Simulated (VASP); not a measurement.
# EuFe3 (Pm-3m) in VASP: a series of runs

The runs below take EuFe3 through single point, with PBEsol, PBE.

Program: VASP 6.6.1. These are calculated values, not measurements. Logs are shortened: lines on timing, memory, paths and dates and some standing lists are left out, and cuts for length are marked.

### Step 1. The cell of the first run

Symmetry: Pm-3m, No. 221, cubic system. Conventional cell: a = 3.963 Å, b = 3.963 Å, c = 3.963 Å, α = 90.00°, β = 90.00°, γ = 90.00°. Eu (site symmetry m-3m) has 12 Fe at 2.80 Å within 3.7 Å. Within 3.7 Å of Fe (site symmetry 4/mmm) lie 4 Eu at 2.80 Å and 8 Fe at 2.80 Å.

### Step 2. Single point, PBEsol, collinear spin, ferrimagnetic start

The input, INCAR:

```
SYSTEM = EuFe3
PREC = Accurate ; ENCUT = 520
EDIFF = 1E-6 ; ISMEAR = 0
SIGMA = 0.05 ; LREAL = .FALSE.
LASPH = .TRUE. ; NELM = 150
ALGO = Fast ; ISIF = 2
LWAVE = .FALSE. ; LCHARG = .FALSE.
ISPIN = 2 ; MAGMOM = 7.15 -2.71 -2.71 -2.71
LORBIT = 11 ; LMAXMIX = 6
GGA = PS ; NBANDS = 32
```

The input, KPOINTS:

```
Automatic mesh
0
G
  8 8 8
  0 0 0
```

The input, POSCAR:

```
EuFe3
1.0
    3.9628383107      0.0000000000      0.0000000000
    0.0000000000      3.9628383107      0.0000000000
    0.0000000000      0.0000000000      3.9628383107
Eu Fe
1 3
Direct
    0.0000000000      0.0000000000      0.0000000000
    0.0000000000      0.5000000000      0.5000000000
    0.5000000000      0.5000000000      0.0000000000
    0.5000000000      0.0000000000      0.5000000000
```

Potentials or basis: VASP PAW PBE potentials, release 64 (Eu, Fe).

The run is started by

```
$ cat potpaw_PBE.64/Eu/POTCAR potpaw_PBE.64/Fe/POTCAR > POTCAR
$ mpirun -np 1 vasp_std > vasp.out
```

OUTCAR:

```text
SYSTEM = EuFe3
   PREC = Accurate
   ENCUT = 520
   EDIFF = 1E-6
   ISMEAR = 0
   LREAL = .FALSE.
   LASPH = .TRUE.
   NELM = 150
   ISIF = 2
   ISPIN = 2
   LORBIT = 11
   GGA = PS

 ion  position               nearest neighbor table
   1  0.000  0.000  0.000-   2 2.80   3 2.80   4 2.80   2 2.80   4 2.80   2 2.80   3 2.80   2 2.80
                             3 2.80   4 2.80   4 2.80   3 2.80
   2  0.000  0.500  0.500-   1 2.80   3 2.80   4 2.80   1 2.80   3 2.80   1 2.80   4 2.80   1 2.80
                             3 2.80   4 2.80   3 2.80   4 2.80
   3  0.500  0.500  0.000-   1 2.80   2 2.80   4 2.80   2 2.80   4 2.80   1 2.80   4 2.80   4 2.80
                             1 2.80   2 2.80   2 2.80   1 2.80
   4  0.500  0.000  0.500-   1 2.80   2 2.80   3 2.80   1 2.80   3 2.80   2 2.80   3 2.80   3 2.80
                             1 2.80   2 2.80   1 2.80   2 2.80

  LATTYP: Found a simple cubic cell.
 ALAT       =     3.9628383107

  Lattice vectors:

 A1 = (   3.9628383107,   0.0000000000,   0.0000000000)
 A2 = (   0.0000000000,   3.9628383107,   0.0000000000)
 A3 = (   0.0000000000,   0.0000000000,   3.9628383107)

Analysis of symmetry for initial positions (statically):
=====================================================================
 Subroutine PRICEL returns:
 Original cell was already a primitive cell.

 Routine SETGRP: Setting up the symmetry group for a
 simple cubic supercell.

 Subroutine GETGRP returns: Found 48 space group operations
 (whereof 48 operations were pure point group operations)
 out of a pool of 48 trial point group operations.

The static configuration has the point symmetry O_h .

Analysis of symmetry for dynamics (positions and initial velocities):
=====================================================================
 Subroutine PRICEL returns:
 Original cell was already a primitive cell.

 Routine SETGRP: Setting up the symmetry group for a
 simple cubic supercell.

 Subroutine GETGRP returns: Found 48 space group operations
 (whereof 48 operations were pure point group operations)
 out of a pool of 48 trial point group operations.

The dynamic configuration has the point symmetry O_h .

Analysis of structural, dynamic, and magnetic symmetry:
=====================================================================
 Subroutine PRICEL returns:
 Original cell was already a primitive cell.

 Routine SETGRP: Setting up the symmetry group for a
 simple cubic supercell.

 Subroutine GETGRP returns: Found 48 space group operations
 (whereof 48 operations were pure point group operations)
 out of a pool of 48 trial point group operations.

The overall configuration has the point symmetry O_h .

 Subroutine INISYM returns: Found 48 space group operations
 (whereof 48 operations are pure point group operations),
 and found     1 'primitive' translations

----------------------------------------------------------------------------------------

                                     Primitive cell

  volume of cell :      62.2328

  direct lattice vectors                    reciprocal lattice vectors
     3.962838311  0.000000000  0.000000000     0.252344386  0.000000000  0.000000000
     0.000000000  3.962838311  0.000000000     0.000000000  0.252344386  0.000000000
     0.000000000  0.000000000  3.962838311     0.000000000  0.000000000  0.252344386

  length of vectors
     3.962838311  3.962838311  3.962838311     0.252344386  0.252344386  0.252344386

  position of ions in fractional coordinates (direct lattice)
     0.000000000  0.000000000  0.000000000
     0.000000000  0.500000000  0.500000000
     0.500000000  0.500000000  0.000000000
     0.500000000  0.000000000  0.500000000

  ion indices of the primitive-cell ions
   primitive index   ion index
                 1           1
                 2           2
                 3           3
                 4           4

----------------------------------------------------------------------------------------

 KPOINTS: Automatic mesh

Automatic generation of k-mesh.
 Grid dimensions read from file:
 generate k-points for:    8    8    8

 Generating k-lattice:

  Cartesian coordinates                     Fractional coordinates (reciprocal lattice)
     0.031543048  0.000000000  0.000000000     0.125000000  0.000000000  0.000000000
     0.000000000  0.031543048  0.000000000     0.000000000  0.125000000  0.000000000
     0.000000000  0.000000000  0.031543048     0.000000000  0.000000000  0.125000000

  Length of vectors
     0.031543048  0.031543048  0.031543048

  Shift w.r.t. Gamma in fractional coordinates (k-lattice)
     0.000000000  0.000000000  0.000000000

 Subroutine IBZKPT returns following result:
 ===========================================

 Found     35 irreducible k-points:

 Following reciprocal coordinates:
            Coordinates               Weight
  0.000000  0.000000  0.000000      1.000000
  0.125000  0.000000  0.000000      6.000000
  0.250000  0.000000  0.000000      6.000000
  0.375000  0.000000  0.000000      6.000000
  0.500000  0.000000  0.000000      3.000000
  0.125000  0.125000  0.000000     12.000000
[... 16 lines left out ...]
  0.375000  0.375000  0.125000     24.000000
  0.500000  0.375000  0.125000     24.000000
 [... further k-points ...]
   k-points           NKPTS =     35   k-points in BZ     NKDIM =     35   number of bands    NBANDS=     32
   number of dos      NEDOS =    301   number of ions     NIONS =      4
   total plane-waves  NPLWV =  27000
   dimension x,y,z NGX =    30 NGY =   30 NGZ =   30
   dimension x,y,z NGXF=    60 NGYF=   60 NGZF=   60
   ions per type =               1   3
   NGX,Y,Z   is equivalent  to a cutoff of  12.59, 12.59, 12.59 a.u.
   NGXF,Y,Z  is equivalent  to a cutoff of  25.17, 25.17, 25.17 a.u.
 SYSTEM =  EuFe3
   PREC   = accura    normal or accurate (medium, high low for compatibility)
   ISTART =      0    job   : 0-new  1-cont  2-samecut
   ICHARG =      2    charge: 1-file 2-atom 10-const
   ISPIN  =      2    spin polarized calculation?
   LNONCOLLINEAR =      F non collinear calculations
   LSORBIT =      F    spin-orbit coupling
   LASPH  =      T    aspherical Exc in radial PAW
   ENCUT  =  520.0 eV  38.22 Ry    6.18 a.u.   7.37  7.37  7.37*2*pi/ulx,y,z
   NELM   =    150;   NELMIN=  2; NELMDL= -5     # of ELM steps
   EDIFF  = 0.1E-05   stopping-criterion for ELM
   LREAL  =      F    real-space projection
   EDIFFG = 0.1E-04   stopping-criterion for IOM
   NSW    =      0    number of steps for IOM
   IBRION =     -1    ionic relax: 0-MD 1-quasi-New 2-CG
   NFREE  =      0    steps in history (QN), initial steepest desc. (CG)
   ISIF   =      2    stress and relaxation
   ISYM   =      2    0-nonsym 1-usesym 2-fastsym
   POTIM  = 0.5000    time-step for ionic-motion
   TEBEG  =    0.0;   TEEND  =   0.0 temperature during run
   PSTRESS=    0.0 pullay stress
   NELECT =      41.0000    total number of electrons
   NUPDOWN=      -1.0000    fix difference up-down
   EMIN   =  10.00;   EMAX   =-10.00  energy-range for DOS
   EFERMI =   0.00;   METHOD = LEGACY
   ISMEAR =     0;   SIGMA  =   0.05  broadening in eV -4-tet -1-fermi 0-gaus
   EFERMI_NEDOS =   21; number of points for ismear=-14 and -15
   IALGO  =     68    algorithm
   IMIX   =      4    mixing-type and parameters
     AMIX     =   0.40;   BMIX     =  1.00
     AMIX_MAG =   1.60;   BMIX_MAG =  1.00
  volume/ion in A,a.u.               =      15.56       104.99
  Fermi-wavevector in a.u.,A,eV,Ry     =   1.424502  2.691919 27.609027  2.029206
  Thomas-Fermi vector in A             =   2.544986
   LORBIT       =     11    0 simple, 1 ext, 2 COOP (PROOUT), +10 PAW based schemes
   GGA     = PS    functional components
   LHFCALC =     F    Hartree Fock is set to
   AEXX    =    0.0000 exact exchange contribution
   IVDW    =     0    specifies the selected vdW correction
   LEPSILON=     F    determine dielectric tensor
   LRPA    =     F    only Hartree local field effects (RPA)
 spin polarized calculation
 RMM-DIIS sequential band-by-band and
 Gauss-broadening in eV      SIGMA  =   0.05
  energy-cutoff  :      520.00
  volume of cell :       62.23
 maximum number of plane-waves:      1743
 NGX is ok and might be reduce to    30

 number of electron      41.0000031 magnetization       0.1415398

 number of electron      41.0000020 magnetization      -0.4055409

 Free energy of the ion-electron system (eV)
  ---------------------------------------------------
  ext. energy  EPLUGINS =         0.00000000
  ---------------------------------------------------
  free energy    TOTEN  =       -36.46599957 eV

  energy without entropy =      -36.45453812  energy(sigma->0) =      -36.46026884

 E-fermi :   4.5753     XC(G=0): -12.2498

 val. band max:        4.5695641717   @ k =   0.3750   0.1250   0.1250
 cond. band min:       4.5763872686   @ k =   0.5000   0.3750   0.2500
 fundamental gap:      0.0068230969
 Fermi energy:         4.5752667165

 spin component 1

 k-point     1 :       0.0000    0.0000    0.0000
  band No.  band energies     occupation
      1     -36.3251      1.00000
      2     -15.0221      1.00000
      3     -15.0221      1.00000
      4     -15.0221      1.00000
      5      -2.1043      1.00000
      6       1.1971      1.00000
[... 24 lines left out ...]
     31       8.5184      0.00000
     32      76.1785      0.00000

 k-point     2 :       0.1250    0.0000    0.0000
  band No.  band energies     occupation
      1     -36.3231      1.00000
      2     -15.0708      1.00000
      3     -15.0227      1.00000
      4     -15.0227      1.00000
      5      -1.8930      1.00000
      6       1.3128      1.00000
[... 24 lines left out ...]
     31      75.7983      0.00000
     32      82.0698      0.00000
[... 733 lines left out ...]
     31       7.8197      0.00000
     32       8.0580      0.00000

 k-point    24 :       0.5000    0.3750    0.1250
  band No.  band energies     occupation
      1     -36.3022      1.00000
      2     -15.2813      1.00000
      3     -15.2376      1.00000
      4     -15.0572      1.00000
      5       1.0001      1.00000
      6       1.8956      1.00000
[... 24 lines left out ...]
     31       7.7759      0.00000
     32       8.0482      0.00000

 [... further k-points ...]

 spin component 2

 k-point     1 :       0.0000    0.0000    0.0000
  band No.  band energies     occupation
      1     -33.3819      1.00000
      2     -12.8454      1.00000
      3     -12.8454      1.00000
      4     -12.8454      1.00000
      5      -2.1204      1.00000
      6       0.2897      1.00000
[... 24 lines left out ...]
     31      74.2908      0.00000
     32      78.4512      0.00000

 k-point     2 :       0.1250    0.0000    0.0000
  band No.  band energies     occupation
      1     -33.3792      1.00000
      2     -12.9120      1.00000
      3     -12.8470      1.00000
      4     -12.8470      1.00000
      5      -1.9048      1.00000
      6       0.3944      1.00000
[... 24 lines left out ...]
     31      60.0474      0.00000
     32      65.0856      0.00000
[... 733 lines left out ...]
     31      42.8137      0.00000
     32      80.1448      0.00000

 k-point    24 :       0.5000    0.3750    0.1250
  band No.  band energies     occupation
      1     -33.3516      1.00000
      2     -13.1859      1.00000
      3     -13.1287      1.00000
      4     -12.8977      1.00000
      5       0.6914      1.00000
      6       1.2189      1.00000
[... 24 lines left out ...]
     31      86.5601      0.00000
     32      98.6555      0.00000

 [... further k-points ...]

------------------------ aborting loop because EDIFF is reached ----------------------------------------

  FORCE on cell =-STRESS in cart. coord.  units (eV):
  Direction    XX          YY          ZZ          XY          YZ          ZX
  --------------------------------------------------------------------------------------
  -------------------------------------------------------------------------------------
  Total       -2.5534348     -2.5534348     -2.5534348     -0.0000000      0.0000000     -0.0000000
  in kB      -65.7379714    -65.7379714    -65.7379714     -0.0000000      0.0000000     -0.0000000
  external PRESSURE =     -65.7379714 kB  Pullay stress =       0.0000000 kB

 VOLUME and BASIS-vectors are now :
 -----------------------------------------------------------------------------
  energy-cutoff  :      520.00
  volume of cell :       62.23
      direct lattice vectors                 reciprocal lattice vectors
     3.962838311  0.000000000  0.000000000     0.252344386  0.000000000  0.000000000
     0.000000000  3.962838311  0.000000000     0.000000000  0.252344386  0.000000000
     0.000000000  0.000000000  3.962838311     0.000000000  0.000000000  0.252344386

 POSITION                                       TOTAL-FORCE (eV/Angst)
 -----------------------------------------------------------------------------------
      0.00000      0.00000      0.00000         0.000000      0.000000      0.000000
      0.00000      1.98142      1.98142         0.000000      0.000000      0.000000
      1.98142      1.98142      0.00000         0.000000      0.000000      0.000000
      1.98142      0.00000      1.98142         0.000000      0.000000      0.000000
 -----------------------------------------------------------------------------------
    total drift:                                0.000000      0.000000     -0.000000

  FREE ENERGIE OF THE ION-ELECTRON SYSTEM (eV)
  ---------------------------------------------------
  free  energy   TOTEN  =       -36.4659995653 eV

  energy  without entropy=      -36.4545381209  energy(sigma->0) =      -36.46026884

 total charge

# of ion       s       p       d       f       tot
--------------------------------------------------
    1        2.104   5.672   0.815   6.354  14.945
    2        0.450   0.344   6.203   0.000   6.996
    3        0.450   0.344   6.203   0.000   6.996
    4        0.450   0.344   6.203   0.000   6.996
--------------------------------------------------
tot          3.453   6.703  19.423   6.354  35.933

 magnetization (x)

# of ion       s       p       d       f       tot
--------------------------------------------------
    1        0.011  -0.063   0.272   6.240   6.461
    2        0.012   0.032  -2.462   0.000  -2.418
    3        0.012   0.032  -2.462   0.000  -2.418
    4        0.012   0.032  -2.462   0.000  -2.418
--------------------------------------------------
tot          0.047   0.035  -7.114   6.240  -0.792
```

Run time: 13 min. Hardware: 1 thread of Oxide Virtual Turin-like, shared host; peak memory 0.25 GiB.

Results:

- Free energy: -36.4660 eV
- Pressure: -6.6 GPa
- Net moment: -0.41 μB per cell
- Site moments: Eu +6.46; Fe -2.42 μB
- Valence electrons inside the program's atomic spheres: Eu 14.95; Fe 7.00

Levels at points of the mesh, in eV from the Fermi level:
Spin up:
```
           k point  band 18  band 19  band 20  band 21  band 22  band 23
(0.00, 0.00, 0.00)    -0.04    -0.04    -0.04     1.17     1.17     1.53
(0.50, 0.00, 0.00)    -0.55    -0.37    -0.20    -0.20     0.48     0.53
(0.50, 0.50, 0.00)    -0.41    -0.33    -0.25    -0.10    -0.10    -0.06
(0.50, 0.50, 0.50)    -0.36     0.15     0.15     0.15     0.17     0.17
```
Spin down:
```csv
k point,band 18,band 19,band 20,band 21,band 22,band 23,band 24,band 25
"(0.00, 0.00, 0.00)",-0.77,-0.77,-0.77,2.62,2.62,2.62,2.83,2.83
"(0.50, 0.00, 0.00)",-1.76,-1.74,-1.46,-0.77,2.06,2.06,2.43,3.47
"(0.50, 0.50, 0.00)",-2.00,-1.81,-1.50,-1.00,1.18,1.18,3.25,3.25
"(0.50, 0.50, 0.50)",-0.99,-0.99,-0.78,1.56,1.56,1.91,2.29,2.29
```

Caveat: the cell stands under tension; the PAW data sets were made with another functional, which shifts forces and pressure a little; spin-orbit coupling is left out, which moves the levels of the heavy elements; semilocal functionals describe open f shells poorly, which spoils levels, moments and volumes. The state reached can hang on the start; a lower one may exist.

[end of part 1 of 2]
